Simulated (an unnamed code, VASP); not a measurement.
Ta2N: VASP beside the unnamed code

```xyz
9
Lattice="5.2966 0.0000 0.0000 -2.6483 4.5870 0.0000 0.0000 0.0000 4.9392" Properties=species:S:1:pos:R:3 pbc="T T T"
Ta    1.7647    3.0566    3.7223
Ta   -0.8836    1.5304    3.7223
Ta    1.7671    0.0000    3.7223
Ta    0.8836    1.5304    1.2169
Ta   -1.7647    3.0566    1.2169
Ta    3.5294    0.0000    1.2169
N     2.6483    1.5290    2.4696
N     0.0000    3.0580    2.4696
N     0.0000    0.0000    0.0000
```

Alike in both runs: task single point; functional r2SCAN; k mesh 6 × 6 × 4; occupations gaussian, width 0.1 eV; no spin polarisation.

```csv
,VASP,unnamed code
version,VASP 6.6.1,unnamed code
potentials or method,"VASP PAW PBE potentials, release 64 (Ta_pv, N)","scalar-relativistic, plane waves, PAW"
plane-wave cutoff (eV),520,500
valence electrons in the cell,81,93
```

The unnamed code gave:

| Quantity | Value |
| --- | --- |
| gap on the k mesh at the Fermi level (eV) | none |
| pressure (GPa) | -1.2 |
| traceless stress, the component that is largest in VASP (GPa) | -0.33 |
| rms of the force components (eV/Å) | 0.015 |

Task: What did VASP give for the same quantities?

Result: gap on the k mesh at the Fermi level (eV): none; pressure (GPa): -0.1; traceless stress, the component that is largest in VASP (GPa): -0.39; rms of the force components (eV/Å): 0.014.

VASP's potentials were made for PBE, not for r2SCAN. Atom by atom the forces differ by 0.011 eV/Å (rms over components). A gap of «none» marks a metal or a gap that the smearing closes. VASP's potentials hold 81 valence electrons a cell and the unnamed code's 93, so a difference there can come from the potentials and not from the codes.

Spin-orbit coupling is off throughout.

How long it took:

|  | VASP | unnamed code |
| --- | --- | --- |
| wall time | not given | 2.5 s |
| run on | 1 core | 8 threads |
| processor | Intel Xeon Platinum 8259CL (Skylake/Cascade Lake) | Intel Xeon 6975P-C (Granite Rapids) |
| launch command | `mpirun -np 1 vasp_std > vasp.out` | `dft run input.yaml --threads 8 --pin off --max-ram 24576MiB --backend cpu --events-out ev --progress --plain --runs-dir out` |

Each run was timed once on a host shared with other jobs, which can slow it. A time includes anything else that the run computed. The unnamed code was a development build. These times show the scale of the cost.
